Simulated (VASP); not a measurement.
Wanted: the native input for a VASP 6.6.1 run.

```yaml
Task: single point
Functional: PBE
Potentials_or_basis: VASP PAW PBE potentials, release 64 (Ge_d, W_sv)
Cutoff: 520 eV
k_mesh: 8 × 8 × 8
Occupations: gaussian, width 0.1 eV
Spin: no spin polarisation
Dipole_correction: no
Further_INCAR_settings: ALGO = Normal; EDIFF = 1e-06; NBANDS = 43
```

The structure of Ge3W2 lies in POSCAR:

```
Ge3W2
1.0
    5.1893745587      0.0000000000      0.0000000000
    0.0000000000      5.1893745587      0.0000000000
    0.0000000000      0.0000000000      4.7749004257
Ge W
3 2
Direct
    0.0000000000      0.5000000000      0.0000000000
    0.5000000000      0.0000000000      0.0000000000
    0.0000000000      0.0000000000      0.0000000000
    0.5000000000      0.5000000000      0.5000000000
    0.5000000000      0.5000000000      0.0000000000
```

The cell was generated, and may not be a known phase.

The input as run:

INCAR

```
PREC     = Accurate       # precision mode
ENCUT    = 520            # plane-wave cutoff, eV
EDIFF    = 1E-6           # SCF threshold, eV
ISMEAR   = 0              # smearing method
SIGMA    = 0.1            # smearing width, eV
LREAL    = F              # projectors in reciprocal space
LASPH    = T              # aspherical terms in the spheres
NELM     = 60             # most SCF steps
ALGO     = Normal         # electronic algorithm
ISIF     = 2              # what is computed and relaxed
LWAVE    = F              # write WAVECAR
LCHARG   = F              # write CHGCAR
GGA      = PE             # functional
NBANDS   = 43             # bands
```

KPOINTS

```
regular mesh
0
Gamma
  8 8 8
```

Potentials or basis: VASP PAW PBE potentials, release 64 (Ge_d, W_sv).

Run with:

```sh
$ cat potpaw_PBE.64/Ge_d/POTCAR potpaw_PBE.64/W_sv/POTCAR > POTCAR
$ mpirun -np 1 vasp_std > vasp.out
```

Results of the run:

```json
{"Pressure": "0.3 GPa", "Band gap on the k mesh": "zero (bands 35 and 36 overlap by 1.03 eV)"}
```

Caveat: spin-orbit coupling is left out, which moves the levels of the heavy elements.

Wall time 3.5 min on 1 thread of AMD EPYC 9R45 96-Core Processor (Zen 5), on a shared host, peak memory 0.42 GiB.
